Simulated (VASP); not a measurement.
# CrRh3 (P4/mmm) in VASP: single point with LDA

Aim: the single point of CrRh3 with LDA.

Everything below comes from runs of VASP 6.6.1. Logs are shortened: lines on timing, memory, paths and dates and some standing lists are left out, and cuts for length are marked.

### 1 The cell of the first run

It takes space group P4/mmm (No. 123, tetragonal). Conventional cell: a = 3.664 Å, b = 3.664 Å, c = 4.056 Å, α = 90.00°, β = 90.00°, γ = 90.00°. Cr (site symmetry 4/mmm) has 12 Rh at 2.59 to 2.73 Å within 3.4 Å. Within 3.4 Å of Rh (site symmetry mmm) lie 8 Rh at 2.59 to 2.73 Å and 4 Cr at 2.73 Å. Rh (site symmetry 4/mmm) has 4 Cr at 2.59 Å and 8 Rh at 2.73 Å within 3.4 Å.

### 2 Single point, LDA, collinear spin, antiferromagnetic start (stretched by +7 % along [0.0, 0.0, 1.0] at fixed volume)

File INCAR:

```
SYSTEM = CrRh3
PREC = Accurate
ENCUT = 500
EDIFF = 1E-6
ISMEAR = -1
SIGMA = 0.05
LREAL = .False.
LASPH = .True.
NELM = 200
ALGO = Normal
ISIF = 2
LWAVE = .False.
LCHARG = .False.
ISPIN = 2
MAGMOM = 3 -1 -1 -1
LORBIT = 11
LMAXMIX = 4
NBANDS = 40
GGA_COMPAT = .False.
```

File KPOINTS:

```
Automatic mesh
0
Gamma
  7 7 7
  0 0 0
```

File POSCAR:

```
CrRh3
1.0
    3.6644659598      0.0000000000      0.0000000000
    0.0000000000      3.6644659598      0.0000000000
    0.0000000000      0.0000000000      4.0558917777
Cr Rh
1 3
Direct
    0.0000000000      0.0000000000      0.0000000000
    0.0000000000      0.5000000000      0.5000000000
    0.5000000000      0.5000000000      0.0000000000
    0.5000000000      0.0000000000      0.5000000000
```

Potentials or basis: VASP PAW LDA potentials, release 64 (Cr_pv, Rh_pv).

Run with:

```bash
cat potpaw_LDA.64/Cr_pv/POTCAR potpaw_LDA.64/Rh_pv/POTCAR > POTCAR
mpirun -np 1 vasp_std > vasp.out
```

OUTCAR:

```text
SYSTEM = CrRh3
   PREC = Accurate
   ENCUT = 500
   EDIFF = 1E-6
   ISMEAR = -1
   LREAL = .False.
   LASPH = .True.
   NELM = 200
   ISIF = 2
   ISPIN = 2
   LORBIT = 11

 ion  position               nearest neighbor table
   1  0.000  0.000  0.000-   3 2.59   3 2.59   3 2.59   3 2.59   4 2.73   2 2.73   2 2.73   2 2.73
                             4 2.73   4 2.73   4 2.73   2 2.73
   2  0.000  0.500  0.500-   4 2.59   4 2.59   4 2.59   4 2.59   3 2.73   1 2.73   3 2.73   1 2.73
                             3 2.73   1 2.73   3 2.73   1 2.73
   3  0.500  0.500  0.000-   1 2.59   1 2.59   1 2.59   1 2.59   4 2.73   2 2.73   4 2.73   4 2.73
                             4 2.73   2 2.73   2 2.73   2 2.73
   4  0.500  0.000  0.500-   2 2.59   2 2.59   2 2.59   2 2.59   3 2.73   1 2.73   3 2.73   3 2.73
                             1 2.73   3 2.73   1 2.73   1 2.73

  LATTYP: Found a simple tetragonal cell.
 ALAT       =     3.6644659598
 C/A-ratio  =     1.1068166063

  Lattice vectors:

 A1 = (   3.6644659598,   0.0000000000,   0.0000000000)
 A2 = (   0.0000000000,   3.6644659598,   0.0000000000)
 A3 = (   0.0000000000,   0.0000000000,   4.0558917777)

Analysis of symmetry for initial positions (statically):
=====================================================================
 Subroutine PRICEL returns:
 Original cell was already a primitive cell.

 Routine SETGRP: Setting up the symmetry group for a
 simple tetragonal supercell.

 Subroutine GETGRP returns: Found 16 space group operations
 (whereof 16 operations were pure point group operations)
 out of a pool of 16 trial point group operations.

The static configuration has the point symmetry D_4h.

Analysis of symmetry for dynamics (positions and initial velocities):
=====================================================================
 Subroutine PRICEL returns:
 Original cell was already a primitive cell.

 Routine SETGRP: Setting up the symmetry group for a
 simple tetragonal supercell.

 Subroutine GETGRP returns: Found 16 space group operations
 (whereof 16 operations were pure point group operations)
 out of a pool of 16 trial point group operations.

The dynamic configuration has the point symmetry D_4h.

Analysis of structural, dynamic, and magnetic symmetry:
=====================================================================
 Subroutine PRICEL returns:
 Original cell was already a primitive cell.

 Routine SETGRP: Setting up the symmetry group for a
 simple tetragonal supercell.

 Subroutine GETGRP returns: Found 16 space group operations
 (whereof 16 operations were pure point group operations)
 out of a pool of 16 trial point group operations.

The overall configuration has the point symmetry D_4h.

 Subroutine INISYM returns: Found 16 space group operations
 (whereof 16 operations are pure point group operations),
 and found     1 'primitive' translations

----------------------------------------------------------------------------------------

                                     Primitive cell

  volume of cell :      54.4638

  direct lattice vectors                    reciprocal lattice vectors
     3.664465960  0.000000000  0.000000000     0.272891060  0.000000000  0.000000000
     0.000000000  3.664465960  0.000000000     0.000000000  0.272891060  0.000000000
     0.000000000  0.000000000  4.055891778     0.000000000  0.000000000  0.246554902

  length of vectors
     3.664465960  3.664465960  4.055891778     0.272891060  0.272891060  0.246554902

  position of ions in fractional coordinates (direct lattice)
     0.000000000  0.000000000  0.000000000
     0.000000000  0.500000000  0.500000000
     0.500000000  0.500000000  0.000000000
     0.500000000  0.000000000  0.500000000

  ion indices of the primitive-cell ions
   primitive index   ion index
                 1           1
                 2           2
                 3           3
                 4           4

----------------------------------------------------------------------------------------

 KPOINTS: Automatic mesh

Automatic generation of k-mesh.
 Grid dimensions read from file:
 generate k-points for:    7    7    7

 Generating k-lattice:

  Cartesian coordinates                     Fractional coordinates (reciprocal lattice)
     0.038984437  0.000000000  0.000000000     0.142857143  0.000000000  0.000000000
     0.000000000  0.038984437  0.000000000     0.000000000  0.142857143  0.000000000
     0.000000000  0.000000000  0.035222129     0.000000000  0.000000000  0.142857143

  Length of vectors
     0.038984437  0.038984437  0.035222129

  Shift w.r.t. Gamma in fractional coordinates (k-lattice)
     0.000000000  0.000000000  0.000000000

 Subroutine IBZKPT returns following result:
 ===========================================

 Found     40 irreducible k-points:

 Following reciprocal coordinates:
            Coordinates               Weight
  0.000000  0.000000  0.000000      1.000000
  0.142857  0.000000  0.000000      4.000000
  0.285714  0.000000  0.000000      4.000000
  0.428571  0.000000  0.000000      4.000000
  0.142857  0.142857  0.000000      4.000000
  0.285714  0.142857  0.000000      8.000000
[... 16 lines left out ...]
  0.285714  0.000000  0.285714      8.000000
  0.428571  0.000000  0.285714      8.000000
 [... further k-points ...]
   k-points           NKPTS =     40   k-points in BZ     NKDIM =     40   number of bands    NBANDS=     40
   number of dos      NEDOS =    301   number of ions     NIONS =      4
   total plane-waves  NPLWV =  23520
   dimension x,y,z NGX =    28 NGY =   28 NGZ =   30
   dimension x,y,z NGXF=    56 NGYF=   56 NGZF=   60
   ions per type =               1   3
   NGX,Y,Z   is equivalent  to a cutoff of  12.70, 12.70, 12.30 a.u.
   NGXF,Y,Z  is equivalent  to a cutoff of  25.41, 25.41, 24.59 a.u.
 SYSTEM =  CrRh3
   PREC   = accura    normal or accurate (medium, high low for compatibility)
   ISTART =      0    job   : 0-new  1-cont  2-samecut
   ICHARG =      2    charge: 1-file 2-atom 10-const
   ISPIN  =      2    spin polarized calculation?
   LNONCOLLINEAR =      F non collinear calculations
   LSORBIT =      F    spin-orbit coupling
   LASPH  =      T    aspherical Exc in radial PAW
   ENCUT  =  500.0 eV  36.75 Ry    6.06 a.u.   6.68  6.68  7.39*2*pi/ulx,y,z
   NELM   =    200;   NELMIN=  2; NELMDL= -5     # of ELM steps
   EDIFF  = 0.1E-05   stopping-criterion for ELM
   LREAL  =      F    real-space projection
   EDIFFG = 0.1E-04   stopping-criterion for IOM
   NSW    =      0    number of steps for IOM
   IBRION =     -1    ionic relax: 0-MD 1-quasi-New 2-CG
   NFREE  =      0    steps in history (QN), initial steepest desc. (CG)
   ISIF   =      2    stress and relaxation
   ISYM   =      2    0-nonsym 1-usesym 2-fastsym
   POTIM  = 0.5000    time-step for ionic-motion
   TEBEG  =    0.0;   TEEND  =   0.0 temperature during run
   PSTRESS=    0.0 pullay stress
   NELECT =      57.0000    total number of electrons
   NUPDOWN=      -1.0000    fix difference up-down
   EMIN   =  10.00;   EMAX   =-10.00  energy-range for DOS
   EFERMI =   0.00;   METHOD = LEGACY
   ISMEAR =    -1;   SIGMA  =   0.05  broadening in eV -4-tet -1-fermi 0-gaus
   EFERMI_NEDOS =   21; number of points for ismear=-14 and -15
   IALGO  =     38    algorithm
   IMIX   =      4    mixing-type and parameters
     AMIX     =   0.40;   BMIX     =  1.00
     AMIX_MAG =   1.60;   BMIX_MAG =  1.00
  volume/ion in A,a.u.               =      13.62        91.88
  Fermi-wavevector in a.u.,A,eV,Ry     =   1.662126  3.140962 37.588297  2.762662
  Thomas-Fermi vector in A             =   2.749070
   LORBIT       =     11    0 simple, 1 ext, 2 COOP (PROOUT), +10 PAW based schemes
   GGA     = CA    functional components
   LHFCALC =     F    Hartree Fock is set to
   AEXX    =    0.0000 exact exchange contribution
   IVDW    =     0    specifies the selected vdW correction
   LEPSILON=     F    determine dielectric tensor
   LRPA    =     F    only Hartree local field effects (RPA)
 spin polarized calculation
  energy-cutoff  :      500.00
  volume of cell :       54.46
 maximum number of plane-waves:      1406
 NGX is ok and might be reduce to    28

 number of electron      57.0000009 magnetization      -0.0103649

 number of electron      57.0000002 magnetization       1.1801016

 Free energy of the ion-electron system (eV)
  ---------------------------------------------------
  ext. energy  EPLUGINS =         0.00000000
  ---------------------------------------------------
  free energy    TOTEN  =       -36.62545122 eV

  energy without entropy =      -36.59202627  energy(sigma->0) =      -36.60873874

 E-fermi :  11.0392     XC(G=0): -14.0691

 val. band max:       11.0367870896   @ k =   0.2857   0.1429   0.0000
 cond. band min:      11.0461182663   @ k =   0.4286   0.0000   0.2857
 fundamental gap:      0.0093311766
 Fermi energy:        11.0392490973

 spin component 1

 k-point     1 :       0.0000    0.0000    0.0000
  band No.  band energies     occupation
      1     -35.5856      1.00000
      2     -35.5856      1.00000
      3     -35.5712      1.00000
      4     -35.3112      1.00000
      5     -35.3112      1.00000
      6     -35.1889      1.00000
[... 32 lines left out ...]
     39      23.0096      0.00000
[... 988 lines left out ...]
     39      23.3885      0.00000
     40      23.7080      0.00000

 [... further k-points ...]

 spin component 2

 k-point     1 :       0.0000    0.0000    0.0000
  band No.  band energies     occupation
      1     -35.6923      1.00000
      2     -35.6923      1.00000
      3     -35.6648      1.00000
      4     -35.4011      1.00000
      5     -35.4011      1.00000
      6     -35.2991      1.00000
[... 32 lines left out ...]
     39      23.1747      0.00000
[... 988 lines left out ...]
     39      23.7021      0.00000
     40      23.8843      0.00000

 [... further k-points ...]
[... 5 lines left out ...]
  --------------------------------------------------------------------------------------
  -------------------------------------------------------------------------------------
  Total       -2.3858402     -2.3858402    -10.3277267      0.0000000     -0.0000000      0.0000000
  in kB      -70.1849813    -70.1849813   -303.8138554      0.0000000     -0.0000000      0.0000000
  external PRESSURE =    -148.0612727 kB  Pullay stress =       0.0000000 kB

 VOLUME and BASIS-vectors are now :
 -----------------------------------------------------------------------------
  energy-cutoff  :      500.00
  volume of cell :       54.46
      direct lattice vectors                 reciprocal lattice vectors
     3.664465960  0.000000000  0.000000000     0.272891060  0.000000000  0.000000000
     0.000000000  3.664465960  0.000000000     0.000000000  0.272891060  0.000000000
     0.000000000  0.000000000  4.055891778     0.000000000  0.000000000  0.246554902

 POSITION                                       TOTAL-FORCE (eV/Angst)
 -----------------------------------------------------------------------------------
      0.00000      0.00000      0.00000         0.000000      0.000000      0.000000
      0.00000      1.83223      2.02795         0.000000      0.000000      0.000000
      1.83223      1.83223      0.00000         0.000000      0.000000      0.000000
      1.83223      0.00000      2.02795         0.000000      0.000000      0.000000
 -----------------------------------------------------------------------------------
    total drift:                                0.000000      0.000000      0.000000

  FREE ENERGIE OF THE ION-ELECTRON SYSTEM (eV)
  ---------------------------------------------------
  free  energy   TOTEN  =       -36.6254512160 eV

  energy  without entropy=      -36.5920262664  energy(sigma->0) =      -36.60873874

 total charge

# of ion       s       p       d       tot
------------------------------------------
    1        0.362   6.291   4.069  10.721
    2        0.431   6.314   7.085  13.831
    3        0.429   6.308   7.083  13.820
    4        0.431   6.314   7.085  13.831
--------------------------------------------------
tot          1.653  25.227  25.323  52.202

 magnetization (x)

# of ion       s       p       d       tot
------------------------------------------
    1        0.013   0.019   1.558   1.590
    2       -0.007  -0.005  -0.162  -0.174
    3       -0.006  -0.000  -0.119  -0.126
    4       -0.007  -0.005  -0.162  -0.174
--------------------------------------------------
tot         -0.007   0.009   1.116   1.117
```

It took 4.9 min on 1 thread of Intel Xeon (Emerald Rapids), shared host; peak memory 0.24 GiB.

What came out:

```
Free energy                                           : -36.6255 eV
Pressure                                              : -14.8 GPa
Net moment                                            : 1.18 μB per cell
Site moments                                          : Cr +1.59; Rh -0.17, -0.13 (each value once) μB
Valence electrons inside the program's atomic spheres : Cr 10.72; Rh 13.83, 13.82 (each value once)
```

Caveat: the stress differs along the axes, from -30 to -7 GPa; an empty level that is flat over the whole mesh can mark a ghost state of the potentials, or a narrow d or f band.
